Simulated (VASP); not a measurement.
A run of VASP 6.6.1 is set up as follows.

INCAR

```
  PREC = Accurate
  ENCUT = 600
  EDIFF = 1E-7
  ISMEAR = 0
  SIGMA = 0.1
  LREAL = F
  LASPH = T
  NELM = 120
  ALGO = Normal
  ISIF = 3
  LWAVE = F
  LCHARG = F
  GGA = PE
  IBRION = 2
  NSW = 90
  EDIFFG = -0.04
  GGA_COMPAT = F
  NELMIN = 4
```

KPOINTS

```
regular mesh
0
Gamma
  4 4 4
```

POSCAR

```
SiC3
1.0
    3.7713073200      0.0000000000      0.0000000000
    0.0000000000      3.7713073200      0.0000000000
    0.0000000000      0.0000000000      3.7713073200
Si C
1 3
Direct
    0.5000000000      0.5000000000      0.5000000000
    0.0000000000      0.0000000000      0.5000000000
    0.5000000000      0.0000000000      0.0000000000
    0.0000000000      0.5000000000      0.0000000000
```

Potentials or basis: VASP PAW PBE potentials, release 64 (Si, C).

The run is started by

```sh
$ cat potpaw_PBE.64/Si/POTCAR potpaw_PBE.64/C/POTCAR > POTCAR
$ mpirun -np 1 vasp_std > vasp.out
```

(1) Estimate the band gap on the k mesh.

(2) What does it give for the space group after relaxing (to 0.1 Å)?

(3) Predict the relaxed volume.

(4) Estimate the relaxed cell.

Results:

(1) zero (bands 8 and 9 overlap by 3.37 eV).

(2) Pm-3m (No. 221).

(3) 8.12 Å³/atom.

(4) a = 3.190 Å, b = 3.190 Å, c = 3.190 Å, α = 90.00°, β = 90.00°, γ = 90.00°.

Caveat: the k points lie up to 0.49 Å⁻¹ apart in the final cell, too coarse for converged energies and pressures of a metal; the volume moved by over 15 % at a fixed basis, so the end points are rough.

Timing: the PBE cell relaxation behind this (4 atoms in its input) took 33 s (wall time) on one MPI rank of Intel Xeon 8481C. The host was shared, so the time is rough.
